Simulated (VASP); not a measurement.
A run of VASP 6.6.1 is set up as follows.

Contents of INCAR:

```
PREC = Accurate ; ENCUT = 520
EDIFF = 1E-6 ; ISMEAR = 0
SIGMA = 0.1 ; LREAL = F
LASPH = T ; NELM = 80
ALGO = Normal ; ISIF = 2
LWAVE = F ; LCHARG = F
GGA = PE ; NBANDS = 18
```

File KPOINTS:

```
Automatic mesh
0
Gamma
  20 20 20
```

Contents of POSCAR:

```
FeMo
1.0
    0.0000000000      2.4221290111      2.4221290111
    2.4221290111      0.0000000000      2.4221290111
    2.4221290111      2.4221290111      0.0000000000
Fe Mo
1 1
Direct
    0.0000000000      0.0000000000      0.0000000000
    0.5000000000      0.5000000000      0.5000000000
```

Potentials or basis: VASP PAW PBE potentials, release 64 (Fe, Mo_sv).

Command:

```console
$ cat potpaw_PBE.64/Fe/POTCAR potpaw_PBE.64/Mo_sv/POTCAR > POTCAR
$ mpirun -np 1 vasp_std > vasp.out
```

**Question.** What does it give for the pressure?

**Answer.** 0.0 GPa.

**Question.** Estimate the band gap on the k mesh.

**Answer.** Zero (bands 11 and 12 overlap by 2.87 eV).

Caveat: the run has no spin polarisation. Spin polarisation is off, so any magnetic state and its effect on volume and gap are missing.

Run time: the PBE single point behind this (2 atoms in its input) took 3.4 min (wall time) on one MPI rank of Intel Xeon 8259CL. The host was shared with other jobs, which can slow a run.
